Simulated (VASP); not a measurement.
# InP (Fm-3m) in VASP: single point with PBE

Aim: the single point of InP with PBE.

All numbers are computed with VASP 6.6.1; they aren't measurements. Logs are shortened: lines on timing, memory, paths and dates and some standing lists are left out, and cuts for length are marked.

## Step 1: The cell of the first run

Symmetry: Fm-3m, No. 225, cubic system. The conventional cell has a = 5.540 Å, b = 5.540 Å, c = 5.540 Å, α = 90.00°, β = 90.00°, γ = 90.00°. Within 3.7 Å of In (site symmetry m-3m) lie 6 P at 2.77 Å. P (site symmetry m-3m) has 6 In at 2.77 Å within 3.7 Å.

## Step 2: Single point, PBE

INCAR reads:

```
PREC = Accurate
ENCUT = 520
EDIFF = 1E-6
ISMEAR = 0
SIGMA = 0.1
LREAL = False
LASPH = True
NELM = 60
ALGO = Normal
ISIF = 2
LWAVE = False
LCHARG = True
GGA = PE
LELF = True
LVHAR = True
NBANDS = 16
ISYM = 0
```

KPOINTS reads:

```
Automatic mesh
0
Gamma
  9 6 17
```

POSCAR reads:

```
InP
1.0
    3.9175984287      0.0000000000      0.0000000000
    0.0000000000      5.5403208297      0.0000000000
    1.9587992143      2.7701604149      1.9587992143
In P
1 1
Direct
    0.0000000000      0.0000000000      0.0000000000
    0.0000000000      0.5000000000      0.0000000000
```

Potentials or basis: VASP PAW PBE potentials, release 64 (In_d, P).

Run with:

```sh
$ cat potpaw_PBE.64/In_d/POTCAR potpaw_PBE.64/P/POTCAR > POTCAR
$ mpirun -np 1 vasp_std > vasp.out
```

OUTCAR:

```text
PREC = Accurate
   ENCUT = 520
   EDIFF = 1E-6
   ISMEAR = 0
   LREAL = False
   LASPH = True
   NELM = 60
   ISIF = 2
   GGA = PE
   ISYM = 0

 ion  position               nearest neighbor table
   1  0.000  0.000  0.000-   2 2.77   2 2.77   2 2.77   2 2.77   2 2.77   2 2.77
   2  0.000  0.500  0.000-   1 2.77   1 2.77   1 2.77   1 2.77   1 2.77   1 2.77

IMPORTANT INFORMATION: All symmetrisations will be switched off!
NOSYMM: (Re-)initialisation of all symmetry stuff for point group C_1.

----------------------------------------------------------------------------------------

                                     Primitive cell

  volume of cell :      42.5153

  direct lattice vectors                    reciprocal lattice vectors
     3.917598429  0.000000000  0.000000000     0.255258424  0.000000000 -0.255258424
     0.000000000  5.540320830  0.000000000     0.000000000  0.180494962 -0.255258424
     1.958799214  2.770160415  1.958799214     0.000000000  0.000000000  0.510516848

  length of vectors
     3.917598429  5.540320830  3.917598429     0.360989925  0.312626445  0.510516848

  position of ions in fractional coordinates (direct lattice)
     0.000000000  0.000000000  0.000000000
     0.000000000  0.500000000  0.000000000

  ion indices of the primitive-cell ions
   primitive index   ion index
                 1           1
                 2           2

----------------------------------------------------------------------------------------

 KPOINTS: Automatic mesh

Automatic generation of k-mesh.
 Grid dimensions read from file:
 generate k-points for:    9    6   17

 Generating k-lattice:

  Cartesian coordinates                     Fractional coordinates (reciprocal lattice)
     0.028362047  0.000000000 -0.028362047     0.111111111  0.000000000  0.000000000
     0.000000000  0.030082494 -0.042543071     0.000000000  0.166666667  0.000000000
     0.000000000  0.000000000  0.030030403     0.000000000  0.000000000  0.058823529

  Length of vectors
     0.040109992  0.052104408  0.030030403

  Shift w.r.t. Gamma in fractional coordinates (k-lattice)
     0.000000000  0.000000000  0.000000000

 -----------------------------------------------------------------------------
|                                                                             |
|           W    W    AA    RRRRR   N    N  II  N    N   GGGG   !!!           |
|           W    W   A  A   R    R  NN   N  II  NN   N  G    G  !!!           |
|           W    W  A    A  R    R  N N  N  II  N N  N  G       !!!           |
|           W WW W  AAAAAA  RRRRR   N  N N  II  N  N N  G  GGG   !            |
[... 69 lines left out ...]
   NSW    =      0    number of steps for IOM
   IBRION =     -1    ionic relax: 0-MD 1-quasi-New 2-CG
   NFREE  =      0    steps in history (QN), initial steepest desc. (CG)
   ISIF   =      2    stress and relaxation
   ISYM   =      0    0-nonsym 1-usesym 2-fastsym
   POTIM  = 0.5000    time-step for ionic-motion
   TEBEG  =    0.0;   TEEND  =   0.0 temperature during run
   PSTRESS=    0.0 pullay stress
   NELECT =      18.0000    total number of electrons
   NUPDOWN=      -1.0000    fix difference up-down
   EMIN   =  10.00;   EMAX   =-10.00  energy-range for DOS
   EFERMI =   0.00;   METHOD = LEGACY
   ISMEAR =     0;   SIGMA  =   0.10  broadening in eV -4-tet -1-fermi 0-gaus
   EFERMI_NEDOS =   21; number of points for ismear=-14 and -15
   IALGO  =     38    algorithm
   IMIX   =      4    mixing-type and parameters
     AMIX     =   0.40;   BMIX     =  1.00
     AMIX_MAG =   1.60;   BMIX_MAG =  1.00
  volume/ion in A,a.u.               =      21.26       143.45
  Fermi-wavevector in a.u.,A,eV,Ry     =   1.229280  2.323002 20.560156  1.511129
  Thomas-Fermi vector in A             =   2.364173
   LORBIT       =      0    0 simple, 1 ext, 2 COOP (PROOUT), +10 PAW based schemes
   GGA     = PE    functional components
   LHFCALC =     F    Hartree Fock is set to
   AEXX    =    0.0000 exact exchange contribution
   IVDW    =     0    specifies the selected vdW correction
   LEPSILON=     F    determine dielectric tensor
   LRPA    =     F    only Hartree local field effects (RPA)
 non-spin polarized calculation
 Gauss-broadening in eV      SIGMA  =   0.10
  energy-cutoff  :      520.00
  volume of cell :       42.52
 maximum number of plane-waves:      1167
 NGX is ok and might be reduce to    30

 number of electron      18.0000005 magnetization

 Free energy of the ion-electron system (eV)
  ---------------------------------------------------
  ext. energy  EPLUGINS =         0.00000000
  ---------------------------------------------------
  free energy    TOTEN  =        -7.92032392 eV

  energy without entropy =       -7.91383686  energy(sigma->0) =       -7.91708039

 E-fermi :   7.0205     XC(G=0): -10.3897

 val. band max:        7.0168845607   @ k =  -0.1111   0.3333   0.0588
 cond. band min:       7.0220185993   @ k =  -0.4444   0.0000   0.1176
 fundamental gap:      0.0051340386
 Fermi energy:         7.0205197018

 k-point     1 :       0.0000    0.0000    0.0000
  band No.  band energies     occupation
      1      -7.1950      2.00000
      2      -7.1923      2.00000
      3      -7.1751      2.00000
      4      -7.1736      2.00000
      5      -7.1730      2.00000
      6      -4.9806      2.00000
[... 433 lines left out ...]
      3      -7.1845      2.00000
      4      -7.0925      2.00000
      5      -7.0915      2.00000
      6      -2.9130      2.00000
[... 8 lines left out ...]
     15      18.2981      0.00000
     16      18.2988      0.00000

 [... further k-points ...]

------------------------ aborting loop because EDIFF is reached ----------------------------------------

  FORCE on cell =-STRESS in cart. coord.  units (eV):
  Direction    XX          YY          ZZ          XY          YZ          ZX
  --------------------------------------------------------------------------------------
  -------------------------------------------------------------------------------------
  Total       -0.1073264      0.0951423     -0.0547615      0.0093434     -0.0081204     -0.0146626
  in kB       -4.0445693      3.5854136     -2.0636750      0.3521054     -0.3060159     -0.5525585
  external PRESSURE =      -0.8409435 kB  Pullay stress =       0.0000000 kB

 VOLUME and BASIS-vectors are now :
 -----------------------------------------------------------------------------
  energy-cutoff  :      520.00
  volume of cell :       42.52
      direct lattice vectors                 reciprocal lattice vectors
     3.917598429  0.000000000  0.000000000     0.255258424  0.000000000 -0.255258424
     0.000000000  5.540320830  0.000000000     0.000000000  0.180494962 -0.255258424
     1.958799214  2.770160415  1.958799214     0.000000000  0.000000000  0.510516848

 POSITION                                       TOTAL-FORCE (eV/Angst)
 -----------------------------------------------------------------------------------
      0.00000      0.00000      0.00000         0.000001      0.000001      0.000000
      0.00000      2.77016      0.00000        -0.000001     -0.000001     -0.000000
 -----------------------------------------------------------------------------------
    total drift:                                0.000003      0.000002      0.000000

  FREE ENERGIE OF THE ION-ELECTRON SYSTEM (eV)
  ---------------------------------------------------
  free  energy   TOTEN  =        -7.9203239161 eV

  energy  without entropy=       -7.9138368643  energy(sigma->0) =       -7.91708039
```

stdout:

```text
POSCAR found type information on POSCAR InP
 POSCAR found :  2 types and       2 ions
 scaLAPACK will be used
 LDA part: xc-table for (Slater+PW92), standard interpolation
 -----------------------------------------------------------------------------
|                                                                             |
|           W    W    AA    RRRRR   N    N  II  N    N   GGGG   !!!           |
|           W    W   A  A   R    R  NN   N  II  NN   N  G    G  !!!           |
|           W    W  A    A  R    R  N N  N  II  N N  N  G       !!!           |
|           W WW W  AAAAAA  RRRRR   N  N N  II  N  N N  G  GGG   !            |
|           WW  WW  A    A  R   R   N   NN  II  N   NN  G    G                |
|           W    W  A    A  R    R  N    N  II  N    N   GGGG   !!!           |
|                                                                             |
|     Your reciprocal lattice and k-lattice belong to different lattice       |
|     classes:                                                                |
|                                                                             |
|        The reciprocal lattice is body-centered cubic,                       |
|        whereas your k-lattice is triclinic.                                 |
|                                                                             |
|     Results are often still useful ...                                      |
|                                                                             |
 -----------------------------------------------------------------------------

 POSCAR, INCAR and KPOINTS ok, starting setup
 FFT: planning ... GRIDC
 FFT: planning ... GRID_SOFT
 FFT: planning ... GRID
 WAVECAR not read
 entering main loop
```

It took 6.3 min on 1 thread of Intel Xeon Platinum 8488C (Sapphire Rapids), shared host; peak memory 0.43 GiB.

Results:

```
Free energy            : -7.9203 eV
Pressure               : -0.1 GPa
Band gap on the k mesh : zero (bands 9 and 10 overlap by 2.58 eV)
```

Levels at points of the mesh, in eV from the Fermi level:
```
           k point  band 5  band 6  band 7  band 8  band 9  band 10  band 11  band 12  band 13  band 14
(0.00, 0.00, 0.00)  -14.19  -12.00   -0.28   -0.28   -0.28     0.51     7.10     7.10     7.10     8.47
(0.00, 0.50, 0.00)  -14.11   -9.93   -6.62    0.14    0.15     2.49     3.41     3.41     5.18    11.10
```

Caveat: spin-orbit coupling is left out, which moves the levels of the heavy elements.
